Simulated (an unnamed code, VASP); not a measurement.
## Two plane-wave programs on MgO

Contents of INCAR:

```
PREC     = Accurate       # precision mode
ENCUT    = 840            # plane-wave cutoff, eV
EDIFF    = 1E-6           # SCF threshold, eV
ISMEAR   = 0              # smearing method
SIGMA    = 0.05           # smearing width, eV
LREAL    = F              # projectors in reciprocal space
LASPH    = T              # aspherical terms in the spheres
NELM     = 120            # most SCF steps
ALGO     = Normal         # electronic algorithm
ISIF     = 2              # what is computed and relaxed
LWAVE    = F              # write WAVECAR
LCHARG   = F              # write CHGCAR
GGA      = CA             # functional
NBANDS   = 15             # bands
GGA_COMPAT= F
```

The input KPOINTS:

```
regular mesh
0
Gamma
  8 8 8
```

Contents of POSCAR:

```
MgO
1.0
    0.0000000000      2.1241500000      2.1241500000
    2.1241500000      0.0000000000      2.1241500000
    2.1241500000      2.1241500000      0.0000000000
Mg O
1 1
Direct
    0.0000000000      0.0000000000      0.0000000000
    0.5000000000      0.5000000000      0.5000000000
```

Input for the unnamed code:

```yaml
crystal:
  lattice:
    - [0.0, 2.12415, 2.12415]
    - [2.12415, 0.0, 2.12415]
    - [2.12415, 2.12415, 0.0]
  atoms:
    - { symbol: Mg, position: [0.0, 0.0, 0.0] }
    - { symbol: O, position: [0.5, 0.5, 0.5] }
hamiltonian:
  xc: lda
  pseudopotentials: { kind: paw }
basis:
  ecutwfc: 420
kpoints:
  mp_grid: { grid: [8, 8, 8] }
scf:
  occupations: { method: gaussian, width: 0.05 }
  lower_state_search: "off"
  algorithm: density_mixing
  max_iter: 100
  mixing: { algorithm: broyden, beta: 0.5, preconditioner: kerker_dos }
output:
  forces: true
  stress: true
```

Alike in both runs: task single point; functional LDA; k mesh 8 × 8 × 8; occupations gaussian, width 0.05 eV; no spin polarisation.

|  | VASP | unnamed code |
| --- | --- | --- |
| version | VASP 6.6.1 | unnamed code |
| potentials or method | VASP PAW LDA potentials, release 64 (Mg_sv, O) | PAW, plane waves, scalar-relativistic |
| plane-wave cutoff (eV) | 840 | 420 |
| valence electrons in the cell | 16 | 16 |

VASP gave:

```
pressure (GPa) : -9.2
```

Problem. What did the unnamed code give for the same quantities?

Solution. Pressure (GPa): -9.6.

LDA's correlation is that of Perdew and Zunger in VASP and of Perdew and Wang (1992) in the unnamed code.

Run times:

- unnamed code: 0.37 s of wall time on 2 threads of an Arm Neoverse V2, started by `dft run input.yaml --threads 2 --pin off --max-ram 5120MiB --backend cpu --events-out ev --progress --plain --runs-dir out`.

Each run was timed once on a host shared with other jobs, which can slow it. A run may also have computed things that aren't shown. The unnamed code was a development build.
